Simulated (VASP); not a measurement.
Here is a VASP 6.6.1 calculation.

INCAR

```
PREC = Accurate
ENCUT = 500
EDIFF = 1E-6
ISMEAR = 0
SIGMA = 0.02
LREAL = F
LASPH = T
NELM = 120
ALGO = Normal
ISIF = 2
LWAVE = F
LCHARG = F
GGA = CA
NBANDS = 16
GGA_COMPAT = F
```

The input KPOINTS:

```
regular mesh
0
Gamma
  6 6 6
```

The input POSCAR:

```
ZnSe
1.0
    0.0566760000      2.8621380000      2.8621380000
    2.8621380000      0.0566760000      2.8621380000
    2.8621380000      2.8621380000      0.0566760000
Zn Se
1 1
Direct
    0.0000000000      0.0000000000      0.0000000000
    0.2500000000      0.2500000000      0.2500000000
```

Potentials or basis: VASP PAW LDA potentials, release 64 (Zn, Se).

The run is started by

```sh
$ cat potpaw_LDA.64/Zn/POTCAR potpaw_LDA.64/Se/POTCAR > POTCAR
$ mpirun -np 1 vasp_std > vasp.out
```

(1) What does it give for the pressure?

(2) Predict the largest force.

(3) What does it give for the band gap on the k mesh?

Answers

(1) -3.0 GPa.

(2) 0.136 eV/Å.

(3) 1.03 eV.

Run time: the LDA single point behind this (2 atoms in its input) took 20 s of wall time on one MPI rank of AMD EPYC 7R43 (Zen 3). The host was shared, so the time is rough.
